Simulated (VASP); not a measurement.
Wanted: the native input for a VASP 6.6.1 run.

| Quantity | Value |
| --- | --- |
| Task | single point |
| Functional | PBE |
| Potentials or basis | VASP PAW PBE potentials, release 64 (W_sv, Ta_pv) |
| Cutoff | 400 eV |
| k mesh | 9 × 9 × 1 |
| Occupations | fermi-dirac, width 0.08 eV |
| Spin | no spin polarisation |
| Dipole correction | yes |
| Further INCAR settings | ALGO = Normal; EDIFF = 1e-06; NBANDS = 25; NELMDL = -8 |

The structure of Ta2W lies in POSCAR:

```
Ta2W
1.0
    4.6945593018      0.0000000000      0.0000000000
   -2.3472796509      4.0656076149      0.0000000000
    0.0000000000      0.0000000000     17.9165000000
W Ta
1 2
Direct
    0.1666666667      0.3333333333      0.4708441903
    0.5000000000      1.0000000000      0.5000002656
    0.8333333333      0.6666666667      0.5291555439
```

One way to write it, as run:

INCAR

```
PREC = Accurate
ENCUT = 400
EDIFF = 1E-6
ISMEAR = -1
SIGMA = 0.08
LREAL = False
LASPH = True
NELM = 120
ALGO = Normal
ISIF = 2
LWAVE = False
LCHARG = True
LDIPOL = True
IDIPOL = 3
DIPOL = 0.5 0.5 0.500
GGA = PE
LELF = True
LVHAR = True
LVACPOTAV = True
NBANDS = 25
GGA_COMPAT = False
NELMDL = -8
```

KPOINTS

```
regular mesh
0
Gamma
  9 9 1
```

Potentials or basis: VASP PAW PBE potentials, release 64 (W_sv, Ta_pv).

Launch:

```console
$ cat potpaw_PBE.64/W_sv/POTCAR potpaw_PBE.64/Ta_pv/POTCAR > POTCAR
$ mpirun -np 1 vasp_std > vasp.out
```

Results of the run:

```
Largest force          : 1.218 eV/Å
Band gap on the k mesh : zero (bands 18 and 19 overlap by 0.05 eV)
```

Caveat: spin-orbit coupling is left out, which moves the levels of the heavy elements.

Run time: 3 min on 1 thread of Intel Xeon 8481C, on a shared host, peak memory 0.34 GiB.
